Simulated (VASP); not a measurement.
A run of VASP 6.6.1:

Contents of INCAR:

```
ALGO = Normal
EDIFF = 1E-6
ENCUT = 500
GGA = PE
GGA_COMPAT = F
ISIF = 2
ISMEAR = 0
LASPH = T
LCHARG = F
LREAL = F
LWAVE = F
NBANDS = 33
NELM = 120
PREC = Accurate
SIGMA = 0.2
```

File KPOINTS:

```
k-points
0
Gamma
  5 5 3
```

File POSCAR:

```
Ti3SiPd
1.0
    3.4989895057      0.0000000000      0.0000000000
    0.0000000000      3.4989895057      0.0000000000
    0.0000000000      0.0000000000      7.4145380363
Ti Si Pd
3 1 1
Direct
    0.5000000000      0.5000000000      0.3367612193
    0.5000000000      0.5000000000      0.6632387807
    0.0000000000      0.0000000000      0.0000000000
    0.0000000000      0.0000000000      0.5000000000
    0.5000000000      0.5000000000      0.0000000000
```

Potentials or basis: VASP PAW PBE potentials, release 64 (Ti_sv, Si, Pd).

Launch:

```console
$ cat potpaw_PBE.64/Ti_sv/POTCAR potpaw_PBE.64/Si/POTCAR potpaw_PBE.64/Pd/POTCAR > POTCAR
$ mpirun -np 1 vasp_std > vasp.out
```

Hardware: 1 thread of Intel Xeon 8481C (shared host).

**Question.** Estimate the wall time of this run.

**Answer.** Run time: 66 s on 1 thread of Intel Xeon 8481C (shared host), peak memory 0.2 GiB. Counts: scf iterations 17, k points 12.
